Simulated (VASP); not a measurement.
A run of VASP 6.6.1 is set up as follows.

INCAR

```
SYSTEM = CmSi
ALGO = Normal
EDIFF = 1E-6
ENCUT = 520
GGA = PE
ISIF = 2
ISMEAR = 0
ISPIN = 2
LASPH = .TRUE.
LCHARG = .TRUE.
LDAU = .TRUE.
LDAUJ = 0 0
LDAUL = 3 -1
LDAUPRINT = 1
LDAUTYPE = 2
LDAUU = 4 0
LELF = .TRUE.
LMAXMIX = 6
LORBIT = 11
LREAL = .FALSE.
LVHAR = .TRUE.
LWAVE = .FALSE.
MAGMOM = 7.69 0
NBANDS = 22
NELM = 150
PREC = Accurate
SIGMA = 0.05
```

Contents of KPOINTS:

```
k-points
0
G
  6 6 6
  0 0 0
```

POSCAR

```
CmSi
1.0
    3.5965916743      0.0000000000      0.0000000000
    0.0000000000      3.5965916743      0.0000000000
    0.0000000000      0.0000000000      3.5965916743
Cm Si
1 1
Direct
    0.0000000000      0.0000000000      0.0000000000
    0.5000000000      0.5000000000      0.5000000000
```

Potentials or basis: VASP PAW PBE potentials, release 64 (Cm, Si).

The run is started by

```sh
$ cat potpaw_PBE.64/Cm/POTCAR potpaw_PBE.64/Si/POTCAR > POTCAR
$ mpirun -np 1 vasp_std > vasp.out
```

(1) What does it give for the pressure?

(2) What does it give for the net moment?

(3) Predict the site moments.

## Answers

(1) -0.5 GPa.

(2) 7.23 μB per cell.

(3) Cm +6.99; Si -0.05 μB.

Caveat: the magnetic or orbital state may not be the lowest; the U is typed as a test and isn't derived for this compound.

The PBE+U single point behind this (2 atoms in its input) took 33 s of wall time on one MPI rank of Intel Xeon 6975P-C (Granite Rapids). The host was shared with other jobs, which can slow a run.
